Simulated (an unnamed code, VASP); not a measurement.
## Two plane-wave programs on Cu

```
Cu
1.0
     2.56698    0.00000    0.00000
    -1.28349    2.22307    0.00000
     0.00000    0.00000   16.77155
Cu
8
Cartesian
  0.0000 0.0000 0.0000
  0.0000 1.4820 2.1020
  0.0000 0.0000 4.1973
  1.2835 0.7410 6.2878
  0.0000 1.4820 8.3858
  1.2835 0.7410 10.4838
  0.0000 0.0000 12.5742
  0.0000 1.4820 14.6695
```

Alike in both runs: functional PBE; k mesh 18 × 18 × 3; occupations gaussian, width 0.1 eV; no spin polarisation.

The unnamed code relaxed the structure, and its values are those at the end. VASP's run is a single point on that final structure, the one shown.

|  | VASP | unnamed code |
| --- | --- | --- |
| version | VASP 6.6.1 | unnamed code |
| potentials or method | VASP PAW PBE potentials, release 64 (Cu) | scalar-relativistic, plane waves, PAW |
| plane-wave cutoff (eV) | 520 | 420 |
| valence electrons in the cell | 88 | 152 |

The unnamed code gave:

```
gap on the k mesh at the Fermi level (eV) : none
pressure (GPa)                            : 0.0
```

Question: Estimate VASP's values.

Answer: gap on the k mesh at the Fermi level (eV): none; pressure (GPa): 0.5.

A gap of «none» marks a metal or a gap that the smearing closes. VASP's potentials hold 88 valence electrons a cell and the unnamed code's 152, so a difference there can come from the potentials and not from the codes.

Run times:

- unnamed code: 9.1 min of wall time on 1 thread of an Intel Xeon at 2.5 GHz (Skylake/Cascade Lake), started by `dft run input.yaml --threads 1 --pin off --max-ram 2560MiB --backend cpu --events-out ev --progress --plain --runs-dir out`.

Each time is that of a single run on a shared host, so it is rough. The unnamed code's time covers its whole relaxation, of 4 steps. The unnamed code was a development build.
